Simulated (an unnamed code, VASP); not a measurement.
## Two plane-wave programs on GaN

INCAR

```
  PREC = Accurate
  ENCUT = 1330
  EDIFF = 1E-6
  ISMEAR = 0
  SIGMA = 0.02
  LREAL = False
  LASPH = True
  NELM = 120
  ALGO = Normal
  ISIF = 2
  LWAVE = False
  LCHARG = True
  LELF = True
  LVHAR = True
  NBANDS = 16
  GGA_COMPAT = False
```

File KPOINTS:

```
regular mesh
0
Gamma
  10 10 10
```

The input POSCAR:

```
GaN
1.0
    0.0000000000      2.2277008268      2.2277008268
    2.2277008268      0.0000000000      2.2277008268
    2.2277008268      2.2277008268      0.0000000000
Ga N
1 1
Direct
    0.0000000000      0.0000000000      0.0000000000
    0.2500000000      0.2500000000      0.2500000000
```

Input for the unnamed code:

```yaml
crystal:
  lattice:
    - [0.0, 2.2277008268, 2.2277008268]
    - [2.2277008268, 0.0, 2.2277008268]
    - [2.2277008268, 2.2277008268, 0.0]
  atoms:
    - { symbol: Ga, position: [0.0, 0.0, 0.0] }
    - { symbol: "N", position: [0.25, 0.25, 0.25] }
basis:
  ecutwfc: 420
kpoints:
  mp_grid: { grid: [10, 10, 10] }
  band_path:
    path:
      - [[0.0, 0.0, 0.0], [-0.5, -0.5, 0.0], [-0.375, -0.375, 0.25]]
      - [[-0.375, 0.0, 0.375], [0.0, 0.0, 0.0], [0.0, 0.0, 0.5], [-0.5, -0.25, 0.25], [-0.5, -0.5, 0.0]]
    npoints: 10
hamiltonian:
  xc: lda
scf:
  occupations: { method: gaussian, width: 0.02 }
  n_extra_bands: 7
output:
  forces: true
  stress: true
  eigenvalues: true
  write_density: true
  write_potential: true
  elf: true
  volumetric_format: npy
```

Alike in both runs: task single point; functional LDA; k mesh 10 × 10 × 10; occupations gaussian, width 0.02 eV; no spin polarisation.

```csv
,VASP,unnamed code
version,VASP 6.6.1,unnamed code
potentials or method,"VASP PAW LDA potentials, release 64 (Ga_d, N_h)","scalar-relativistic, plane waves, PAW"
plane-wave cutoff (eV),1330,420
valence electrons in the cell,18,18
```

```csv
,VASP,unnamed code,unnamed code less VASP
gap on the k mesh at the Fermi level (eV),1.97,1.96,-0.019
least direct gap on the mesh (eV),1.97,1.96,-0.019
pressure (GPa),1.0,0.0,-0.97
```

LDA's correlation is that of Perdew and Zunger in VASP and of Perdew and Wang (1992) in the unnamed code.

How long it took:

|  | unnamed code | VASP |
| --- | --- | --- |
| wall time | 1.2 s | not given |
| run on | 4 threads | 1 core |
| processor | Intel Xeon at 2.7 GHz | AMD EPYC 7571 |
| launch command | `dft run input.yaml --threads 4 --pin off --max-ram 8192MiB --backend cpu --events-out ev --progress --plain --runs-dir out` | `mpirun -np 1 vasp_std > vasp.out` |

Each run was timed once on a shared host, so it is rough. A time includes anything else that the run computed. The unnamed code was a development build.
